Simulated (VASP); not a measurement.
Write the native input for VASP 6.6.1 that does the following.

```
Task                   : single point
Functional             : PBE
Potentials or basis    : VASP PAW PBE potentials, release 64 (Al)
Cutoff                 : 400 eV
k mesh                 : 11 × 11 × 1
Occupations            : fermi-dirac, width 0.05 eV
Spin                   : no spin polarisation
Dipole correction      : no
Further INCAR settings : ALGO = Normal; EDIFF = 1e-06; NBANDS = 16; NELMDL = -8
```

The structure of Al lies in POSCAR:

```
Al
1.0
    2.8623399660      0.0000000000      0.0000000000
   -1.4311699830      2.4788591248      0.0000000000
    0.0000000000      0.0000000000     24.3483631827
Al
5
Direct
    0.6666666667      0.3333333333      0.3080289194
    0.3333333333      0.6666666667      0.4040144597
    0.0000000000      0.0000000000      0.5000000000
    0.6666666667      0.3333333333      0.5959855403
    0.3333333333      0.6666666667      0.6919710806
```

These files were run (other wordings do the same):

INCAR

```
PREC = Accurate
ENCUT = 400
EDIFF = 1E-6
ISMEAR = -1
SIGMA = 0.05
LREAL = False
LASPH = True
NELM = 120
ALGO = Normal
ISIF = 2
LWAVE = False
LCHARG = False
GGA = PE
NBANDS = 16
GGA_COMPAT = False
NELMDL = -8
```

KPOINTS

```
Automatic mesh
0
Gamma
  11 11 1
```

Potentials or basis: VASP PAW PBE potentials, release 64 (Al).

The run is started by

```console
$ cat potpaw_PBE.64/Al/POTCAR > POTCAR
$ mpirun -np 1 vasp_std > vasp.out
```

It gave:

- Largest force: 0.091 eV/Å
- Band gap on the k mesh: zero (an odd number of electrons rules out a gap without spin polarisation)

Caveat: there is no dipole correction, which matters where the two faces differ.

Run time: 63 s on 1 thread of Intel(R) Xeon(R) Processor (Emerald Rapids), on a shared host, peak memory 0.23 GiB.
